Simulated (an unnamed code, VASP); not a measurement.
**One calculation of Zr, two programs**

```xyz
2
Lattice="0.0000 3.1558 3.1558 3.1558 0.0000 3.1558 3.1558 3.1558 0.0000" Properties=species:S:1:pos:R:3 pbc="T T T"
Zr    0.7890    0.7890    0.7890
Zr    5.5227    5.5227    5.5227
```

Alike in both runs: task relaxation of cell and atoms; functional LDA; k mesh 9 × 9 × 9; occupations fermi-dirac, width 0.1 eV; no spin polarisation.

|  | VASP | unnamed code |
| --- | --- | --- |
| version | VASP 6.6.1 | unnamed code |
| potentials or method | VASP PAW LDA potentials, release 64 (Zr_sv), cutoff 600 eV | plane waves (420 eV) with PAW, scalar-relativistic |
| valence electrons in the cell | 24 | 24 |

|  | VASP | unnamed code | unnamed code less VASP |
| --- | --- | --- | --- |
| relaxed volume (Å³/atom) | 27.82 | 27.74 | -0.087 |
| relaxed cell length with the largest relative difference (Å) | 4.285 | 4.281 | -0.0045 |

LDA's correlation is that of Perdew and Zunger in VASP and of Perdew and Wang (1992) in the unnamed code.
